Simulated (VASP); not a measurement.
Write the native input for VASP 6.6.1 that does the following.

- Task: single point
- Functional: r2SCAN
- Potentials or basis: VASP PAW PBE potentials, release 64 (Sr_sv)
- Cutoff: 550 eV
- k mesh: 10 × 10 × 10
- Occupations: fermi-dirac, width 0.1 eV
- Spin: no spin polarisation
- Dipole correction: no
- Further INCAR settings: ALGO = Normal; EDIFF = 1e-06; NBANDS = 11

The system is Sr.

```
Sr
1.0
    -2.38088    2.38088    2.38088
     2.38088   -2.38088    2.38088
     2.38088    2.38088   -2.38088
Sr
1
Cartesian
  0.0000 0.0000 0.0000
```

This isn't the form of Sr at room conditions, which is fcc.

The input as run:

POSCAR

```
Sr
1.0
   -2.3808800000      2.3808800000      2.3808800000
    2.3808800000     -2.3808800000      2.3808800000
    2.3808800000      2.3808800000     -2.3808800000
Sr
1
Direct
    0.0000000000      0.0000000000      0.0000000000
```

INCAR.step1

```
PREC     = Accurate       # precision mode
ENCUT    = 550            # plane-wave cutoff, eV
ISMEAR   = -1             # smearing method
SIGMA    = 0.1            # smearing width, eV
LREAL    = False          # projectors in reciprocal space
LASPH    = True           # aspherical terms in the spheres
NELM     = 120            # most SCF steps
NBANDS   = 11             # bands
GGA      = PE             # functional
ALGO     = Normal         # electronic algorithm
EDIFF    = 1E-5           # SCF threshold, eV
LWAVE    = True           # write WAVECAR
LCHARG   = False          # write CHGCAR
GGA_COMPAT= False
```

INCAR.step2

```
PREC     = Accurate       # precision mode
ENCUT    = 550            # plane-wave cutoff, eV
EDIFF    = 1E-6           # SCF threshold, eV
ISMEAR   = -1             # smearing method
SIGMA    = 0.1            # smearing width, eV
LREAL    = False          # projectors in reciprocal space
LASPH    = True           # aspherical terms in the spheres
NELM     = 120            # most SCF steps
ALGO     = Normal         # electronic algorithm
ISIF     = 2              # what is computed and relaxed
LWAVE    = False          # write WAVECAR
LCHARG   = False          # write CHGCAR
METAGGA  = R2SCAN         # meta-GGA
LMIXTAU  = True         
NBANDS   = 11             # bands
ISTART   = 1            
GGA_COMPAT= False
```

KPOINTS

```
regular mesh
0
Gamma
  10 10 10
```

Potentials or basis: VASP PAW PBE potentials, release 64 (Sr_sv).

Launch:

```console
$ cat potpaw_PBE.64/Sr_sv/POTCAR > POTCAR
$ cp INCAR.step1 INCAR
$ mpirun -np 1 vasp_std > vasp.out
$ cp INCAR.step2 INCAR
$ mpirun -np 1 vasp_std > vasp.out
```

Results of the run:

```json
{
 "Pressure": "0.5 GPa",
 "Band gap on the k mesh": "zero (bands 5 and 6 overlap by 0.41 eV)"
}
```

Caveat: the PAW data sets were made with another functional, which shifts forces and pressure a little.

Wall time 85 s on 1 thread of Intel Xeon 8481C (shared host), peak memory 0.2 GiB.
